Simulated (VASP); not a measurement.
# AgSnP (P-6m2) in VASP: single point with PBE

Aim: the single point of AgSnP with PBE.

All numbers are computed with VASP 6.6.1; they aren't measurements. Logs are shortened: lines on timing, memory, paths and dates and some standing lists are left out, and cuts for length are marked.

## Step 1: The cell of the first run

Symmetry: P-6m2, No. 187, hexagonal system. The conventional cell has a = 4.728 Å, b = 4.728 Å, c = 3.394 Å, α = 90.00°, β = 90.00°, γ = 120.00°. Within 3.6 Å of Ag (site symmetry -6m2) lie 3 P at 2.73 Å and 6 Sn at 3.21 Å and 2 Ag at 3.39 Å. Sn (site symmetry -6m2) has 6 Ag at 3.21 Å and 6 P at 3.21 Å and 2 Sn at 3.39 Å within 4.2 Å. Within 3.6 Å of P (site symmetry -6m2) lie 3 Ag at 2.73 Å and 6 Sn at 3.21 Å and 2 P at 3.39 Å.

## Step 2: Single point, PBE

Input file INCAR:

```
SYSTEM = AgSnP
PREC = Accurate
ENCUT = 520
EDIFF = 1E-6
ISMEAR = 0
SIGMA = 0.1
LREAL = .False.
LASPH = .True.
NELM = 80
ALGO = Normal
ISIF = 2
LWAVE = .False.
LCHARG = .False.
GGA = PE
NBANDS = 22
```

Input file KPOINTS:

```
Automatic mesh
0
Gamma
  6 6 6
  0 0 0
```

Input file POSCAR:

```
AgSnP
1.0
    4.7280694800      0.0000000000      0.0000000000
   -2.3640347400      4.0946282800      0.0000000000
    0.0000000000      0.0000000000      3.3938028700
Ag Sn P
1 1 1
Direct
    0.3333333300      0.6666666700      0.0000000000
    0.0000000000      0.0000000000      0.5000000000
    0.6666666700      0.3333333300      0.0000000000
```

Potentials or basis: VASP PAW PBE potentials, release 64 (Ag, Sn_d, P).

Command:

```console
$ cat potpaw_PBE.64/Ag/POTCAR potpaw_PBE.64/Sn_d/POTCAR potpaw_PBE.64/P/POTCAR > POTCAR
$ mpirun -np 1 vasp_std > vasp.out
```

OUTCAR:

```text
SYSTEM = AgSnP
   PREC = Accurate
   ENCUT = 520
   EDIFF = 1E-6
   ISMEAR = 0
   LREAL = .False.
   LASPH = .True.
   NELM = 80
   ISIF = 2
   GGA = PE

 ion  position               nearest neighbor table
   1  0.333  0.667  0.000-   3 2.73   3 2.73   3 2.73   2 3.21   2 3.21   2 3.21   2 3.21   2 3.21
                             2 3.21
   2  0.000  0.000  0.500-   1 3.21   3 3.21   1 3.21   3 3.21   1 3.21   1 3.21   3 3.21   3 3.21
                             3 3.21   3 3.21   1 3.21   1 3.21
   3  0.667  0.333  0.000-   1 2.73   1 2.73   1 2.73   2 3.21   2 3.21   2 3.21   2 3.21   2 3.21
                             2 3.21

  LATTYP: Found a hexagonal cell.
 ALAT       =     4.7280694800
 C/A-ratio  =     0.7177988573

  Lattice vectors:

 A1 = (   4.7280694800,   0.0000000000,   0.0000000000)
 A2 = (  -2.3640347400,   4.0946282800,   0.0000000000)
 A3 = (   0.0000000000,   0.0000000000,   3.3938028700)

Analysis of symmetry for initial positions (statically):
=====================================================================
 Subroutine PRICEL returns:
 Original cell was already a primitive cell.

 Routine SETGRP: Setting up the symmetry group for a
 hexagonal supercell.

 Subroutine GETGRP returns: Found 12 space group operations
 (whereof 12 operations were pure point group operations)
 out of a pool of 24 trial point group operations.

The static configuration has the point symmetry D_3h.

Analysis of symmetry for dynamics (positions and initial velocities):
=====================================================================
 Subroutine PRICEL returns:
 Original cell was already a primitive cell.

 Routine SETGRP: Setting up the symmetry group for a
 hexagonal supercell.

 Subroutine GETGRP returns: Found 12 space group operations
 (whereof 12 operations were pure point group operations)
 out of a pool of 24 trial point group operations.

The dynamic configuration has the point symmetry D_3h.

 Subroutine INISYM returns: Found 12 space group operations
 (whereof 12 operations are pure point group operations),
 and found     1 'primitive' translations

----------------------------------------------------------------------------------------

                                     Primitive cell

  volume of cell :      65.7030

  direct lattice vectors                    reciprocal lattice vectors
     4.728069480  0.000000000  0.000000000     0.211502814  0.122111207  0.000000000
    -2.364034740  4.094628280  0.000000000     0.000000000  0.244222413  0.000000000
     0.000000000  0.000000000  3.393802870     0.000000000  0.000000000  0.294654710

  length of vectors
     4.728069480  4.728069480  3.393802870     0.244222413  0.244222413  0.294654710

  position of ions in fractional coordinates (direct lattice)
     0.333333330  0.666666670  0.000000000
     0.000000000  0.000000000  0.500000000
     0.666666670  0.333333330  0.000000000

  ion indices of the primitive-cell ions
   primitive index   ion index
                 1           1
                 2           2
                 3           3

----------------------------------------------------------------------------------------

 KPOINTS: Automatic mesh

Automatic generation of k-mesh.
 Grid dimensions read from file:
 generate k-points for:    6    6    6

 Generating k-lattice:

  Cartesian coordinates                     Fractional coordinates (reciprocal lattice)
     0.035250469  0.020351868  0.000000000     0.166666667  0.000000000  0.000000000
     0.000000000  0.040703736  0.000000000     0.000000000  0.166666667  0.000000000
     0.000000000  0.000000000  0.049109118     0.000000000  0.000000000  0.166666667

  Length of vectors
     0.040703736  0.040703736  0.049109118

  Shift w.r.t. Gamma in fractional coordinates (k-lattice)
     0.000000000  0.000000000  0.000000000

 Subroutine IBZKPT returns following result:
 ===========================================

 Found     28 irreducible k-points:

 Following reciprocal coordinates:
            Coordinates               Weight
  0.000000  0.000000  0.000000      1.000000
  0.166667 -0.000000  0.000000      6.000000
  0.333333  0.000000  0.000000      6.000000
  0.500000 -0.000000  0.000000      3.000000
  0.166667  0.166667  0.000000      6.000000
  0.333333  0.166667  0.000000     12.000000
[... 16 lines left out ...]
  0.166667 -0.000000  0.500000      6.000000
  0.333333  0.000000  0.500000      6.000000
 [... further k-points ...]
   k-points           NKPTS =     28   k-points in BZ     NKDIM =     28   number of bands    NBANDS=     22
   number of dos      NEDOS =    301   number of ions     NIONS =      3
   total plane-waves  NPLWV =  36288
   dimension x,y,z NGX =    36 NGY =   36 NGZ =   28
   dimension x,y,z NGXF=    72 NGYF=   72 NGZF=   56
   ions per type =               1   1   1
   NGX,Y,Z   is equivalent  to a cutoff of  12.66, 12.66, 13.72 a.u.
   NGXF,Y,Z  is equivalent  to a cutoff of  25.32, 25.32, 27.43 a.u.
 SYSTEM =  AgSnP
   PREC   = accura    normal or accurate (medium, high low for compatibility)
   ISTART =      0    job   : 0-new  1-cont  2-samecut
   ICHARG =      2    charge: 1-file 2-atom 10-const
   ISPIN  =      1    spin polarized calculation?
   LNONCOLLINEAR =      F non collinear calculations
   LSORBIT =      F    spin-orbit coupling
   LASPH  =      T    aspherical Exc in radial PAW
   ENCUT  =  520.0 eV  38.22 Ry    6.18 a.u.   8.79  8.79  6.31*2*pi/ulx,y,z
   NELM   =     80;   NELMIN=  2; NELMDL= -5     # of ELM steps
   EDIFF  = 0.1E-05   stopping-criterion for ELM
   LREAL  =      F    real-space projection
   EDIFFG = 0.1E-04   stopping-criterion for IOM
   NSW    =      0    number of steps for IOM
   IBRION =     -1    ionic relax: 0-MD 1-quasi-New 2-CG
   NFREE  =      0    steps in history (QN), initial steepest desc. (CG)
   ISIF   =      2    stress and relaxation
   ISYM   =      2    0-nonsym 1-usesym 2-fastsym
   POTIM  = 0.5000    time-step for ionic-motion
   TEBEG  =    0.0;   TEEND  =   0.0 temperature during run
   PSTRESS=    0.0 pullay stress
   NELECT =      30.0000    total number of electrons
   NUPDOWN=      -1.0000    fix difference up-down
   EMIN   =  10.00;   EMAX   =-10.00  energy-range for DOS
   EFERMI =   0.00;   METHOD = LEGACY
   ISMEAR =     0;   SIGMA  =   0.10  broadening in eV -4-tet -1-fermi 0-gaus
   EFERMI_NEDOS =   21; number of points for ismear=-14 and -15
   IALGO  =     38    algorithm
   IMIX   =      4    mixing-type and parameters
     AMIX     =   0.40;   BMIX     =  1.00
     AMIX_MAG =   1.60;   BMIX_MAG =  1.00
  volume/ion in A,a.u.               =      21.90       147.80
  Fermi-wavevector in a.u.,A,eV,Ry     =   1.260628  2.382241 21.622145  1.589183
  Thomas-Fermi vector in A             =   2.394128
   LORBIT       =      0    0 simple, 1 ext, 2 COOP (PROOUT), +10 PAW based schemes
   GGA     = PE    functional components
   LHFCALC =     F    Hartree Fock is set to
   AEXX    =    0.0000 exact exchange contribution
   IVDW    =     0    specifies the selected vdW correction
   LEPSILON=     F    determine dielectric tensor
   LRPA    =     F    only Hartree local field effects (RPA)
 non-spin polarized calculation
 Gauss-broadening in eV      SIGMA  =   0.10
  energy-cutoff  :      520.00
  volume of cell :       65.70
 maximum number of plane-waves:      1791
 NGX is ok and might be reduce to    36
   NGX = 17   NGY = 17   NGZ = 13

 number of electron      30.0000006 magnetization

 Free energy of the ion-electron system (eV)
  ---------------------------------------------------
  ext. energy  EPLUGINS =         0.00000000
  ---------------------------------------------------
  free energy    TOTEN  =       -11.08478537 eV

  energy without entropy =      -11.08271567  energy(sigma->0) =      -11.08375052

 E-fermi :   7.2977     XC(G=0): -10.6255

 val. band max:        7.2864742795   @ k =   0.1667  -0.0000   0.5000
 cond. band min:       7.5415208054   @ k =   0.1667  -0.0000   0.0000
 fundamental gap:      0.2550465259
 Fermi energy:         7.2977175781

 k-point     1 :       0.0000    0.0000    0.0000
  band No.  band energies     occupation
      1     -14.5160      2.00000
      2     -14.4374      2.00000
      3     -14.4374      2.00000
      4     -14.4177      2.00000
      5     -14.4177      2.00000
      6      -4.4885      2.00000
[... 14 lines left out ...]
     21      16.7828      0.00000
     22      16.7828      0.00000

 k-point     2 :       0.1667   -0.0000    0.0000
  band No.  band energies     occupation
      1     -14.5155      2.00000
      2     -14.4377      2.00000
      3     -14.4361      2.00000
      4     -14.4180      2.00000
      5     -14.4178      2.00000
      6      -4.2903      2.00000
[... 14 lines left out ...]
     21      15.7044      0.00000
     22      16.1614      0.00000

 k-point     3 :       0.3333    0.0000    0.0000
  band No.  band energies     occupation
      1     -14.5144      2.00000
      2     -14.4385      2.00000
      3     -14.4337      2.00000
      4     -14.4186      2.00000
      5     -14.4181      2.00000
      6      -3.7715      2.00000
[... 14 lines left out ...]
     21      14.9603      0.00000
     22      15.4078      0.00000

 k-point     4 :       0.5000   -0.0000    0.0000
  band No.  band energies     occupation
      1     -14.5139      2.00000
      2     -14.4389      2.00000
      3     -14.4325      2.00000
      4     -14.4189      2.00000
      5     -14.4182      2.00000
      6      -3.3740      2.00000
[... 14 lines left out ...]
     21      14.2217      0.00000
     22      16.1573      0.00000

 k-point     5 :       0.1667    0.1667    0.0000
  band No.  band energies     occupation
      1     -14.5147      2.00000
      2     -14.4379      2.00000
      3     -14.4347      2.00000
      4     -14.4184      2.00000
      5     -14.4180      2.00000
      6      -3.9279      2.00000
[... 14 lines left out ...]
     21      14.5365      0.00000
     22      15.8639      0.00000

 k-point     6 :       0.3333    0.1667    0.0000
  band No.  band energies     occupation
      1     -14.5139      2.00000
      2     -14.4379      2.00000
      3     -14.4335      2.00000
      4     -14.4189      2.00000
      5     -14.4182      2.00000
      6      -3.4117      2.00000
[... 14 lines left out ...]
     21      15.0263      0.00000
     22      16.0927      0.00000

 k-point     7 :       0.3333    0.3333    0.0000
  band No.  band energies     occupation
      1     -14.5136      2.00000
      2     -14.4363      2.00000
      3     -14.4348      2.00000
      4     -14.4191      2.00000
      5     -14.4182      2.00000
      6      -3.2030      2.00000
[... 324 lines left out ...]
      6      -2.5729      2.00000
[... 14 lines left out ...]
     21      15.1161      0.00000
     22      15.8210      0.00000

 k-point    21 :       0.3333    0.3333    0.3333
  band No.  band energies     occupation
      1     -14.4560      2.00000
      2     -14.4552      2.00000
      3     -14.4314      2.00000
      4     -14.4305      2.00000
      5     -14.4116      2.00000
      6      -2.4476      2.00000
[... 14 lines left out ...]
     21      14.9077      0.00000
     22      15.9985      0.00000

 k-point    22 :       0.0000    0.0000    0.5000
  band No.  band energies     occupation
      1     -14.4651      2.00000
      2     -14.4651      2.00000
      3     -14.4324      2.00000
      4     -14.4324      2.00000
      5     -14.3804      2.00000
      6      -2.7636      2.00000
[... 14 lines left out ...]
     21      11.7858      0.00000
     22      12.4452      0.00000

 k-point    23 :       0.1667   -0.0000    0.5000
  band No.  band energies     occupation
      1     -14.4662      2.00000
      2     -14.4652      2.00000
      3     -14.4323      2.00000
      4     -14.4312      2.00000
      5     -14.3797      2.00000
      6      -2.6267      2.00000
[... 14 lines left out ...]
     21      12.3251      0.00000
     22      14.4151      0.00000

 k-point    24 :       0.3333    0.0000    0.5000
  band No.  band energies     occupation
      1     -14.4684      2.00000
      2     -14.4654      2.00000
      3     -14.4321      2.00000
      4     -14.4288      2.00000
      5     -14.3783      2.00000
      6      -2.3253      2.00000
[... 14 lines left out ...]
     21      13.9808      0.00000
     22      15.7502      0.00000

 [... further k-points ...]

------------------------ aborting loop because EDIFF is reached ----------------------------------------

  FORCE on cell =-STRESS in cart. coord.  units (eV):
  Direction    XX          YY          ZZ          XY          YZ          ZX
  --------------------------------------------------------------------------------------
  -------------------------------------------------------------------------------------
  Total       -2.7336013     -2.7336013      0.4096151      0.0000000     -0.0000000      0.0000000
  in kB      -66.6593105    -66.6593105      9.9885313      0.0000000     -0.0000000      0.0000000
  external PRESSURE =     -41.1100299 kB  Pullay stress =       0.0000000 kB

 VOLUME and BASIS-vectors are now :
 -----------------------------------------------------------------------------
  energy-cutoff  :      520.00
  volume of cell :       65.70
      direct lattice vectors                 reciprocal lattice vectors
     4.728069480  0.000000000  0.000000000     0.211502814  0.122111207  0.000000000
    -2.364034740  4.094628280  0.000000000     0.000000000  0.244222413  0.000000000
     0.000000000  0.000000000  3.393802870     0.000000000  0.000000000  0.294654710

 POSITION                                       TOTAL-FORCE (eV/Angst)
 -----------------------------------------------------------------------------------
     -0.00000      2.72975      0.00000         0.000000      0.000000      0.000000
      0.00000      0.00000      1.69690        -0.000000      0.000000      0.000000
      2.36403      1.36488      0.00000         0.000000     -0.000000      0.000000
 -----------------------------------------------------------------------------------
    total drift:                                0.000005     -0.000003      0.000000

  FREE ENERGIE OF THE ION-ELECTRON SYSTEM (eV)
  ---------------------------------------------------
  free  energy   TOTEN  =       -11.0847853656 eV

  energy  without entropy=      -11.0827156678  energy(sigma->0) =      -11.08375052
```

Run time: 20 s. Hardware: 1 thread of Intel Xeon Platinum 8488C (Sapphire Rapids), shared host; peak memory 0.2 GiB.

Results:

* Free energy: -11.0848 eV
* Pressure: -4.1 GPa
* Band gap on the k mesh: zero (band 15 reaches 8.55 eV, above the bottom of band 16 at 5.69 eV)

Stress tensor (GPa, compression positive):
```
-6.67  0.00  0.00
 0.00 -6.67  0.00
 0.00  0.00  1.00
```

Caveat: spin-orbit coupling is left out, which moves the levels of the heavy elements.
